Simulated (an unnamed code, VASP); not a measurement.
## Two plane-wave programs on C

```
C
1.0
     1.22805   -2.12706    0.00000
     1.22805    2.12706    0.00000
     0.00000    0.00000    7.17327
C
4
Direct
  0.08338 0.91662 0.75314
  0.58338 0.41662 0.24686
  0.91662 0.08338 0.24686
  0.41662 0.58338 0.75314
```

Alike in both runs: task single point; functional PBE; k mesh 18 × 18 × 6; occupations fermi-dirac, width 0.5 eV; no spin polarisation.

```csv
,VASP,unnamed code
version,VASP 6.6.1,unnamed code
potentials or method,"VASP PAW PBE potentials, release 64 (C)","scalar-relativistic, plane waves, PAW"
plane-wave cutoff (eV),520,420
valence electrons in the cell,16,16
```

The unnamed code gave:

```
gap on the k mesh at the Fermi level (eV)                     : none
pressure (GPa)                                                : 4.2
traceless stress, the component that is largest in VASP (GPa) : -2.55
rms of the force components (eV/Å)                            : 0.009
```

Question: Which values does VASP return?

Answer: gap on the k mesh at the Fermi level (eV): none; pressure (GPa): 4.6; traceless stress, the component that is largest in VASP (GPa): -3.07; rms of the force components (eV/Å): 0.009.

Atom by atom the forces differ by 0.000 eV/Å (rms over components). A gap of «none» marks a metal or a gap that the smearing closes. The functional is the same, so the differences come from potentials, cutoffs and numerics.

Cost of the runs:

|  | VASP | unnamed code |
| --- | --- | --- |
| wall time | not given | 10 s |
| run on | 1 core | 1 thread |
| processor | Intel Xeon 6975P-C (Granite Rapids) | Arm Neoverse V1 |
| launch command | `mpirun -np 1 vasp_std > vasp.out` | `dft run input.yaml --threads 1 --pin off --max-ram 2560MiB --backend cpu --events-out ev --progress --plain --runs-dir out` |

Each time is that of a single run on a shared host, so it is rough. A time includes anything else that the run computed. The unnamed code was a development build.
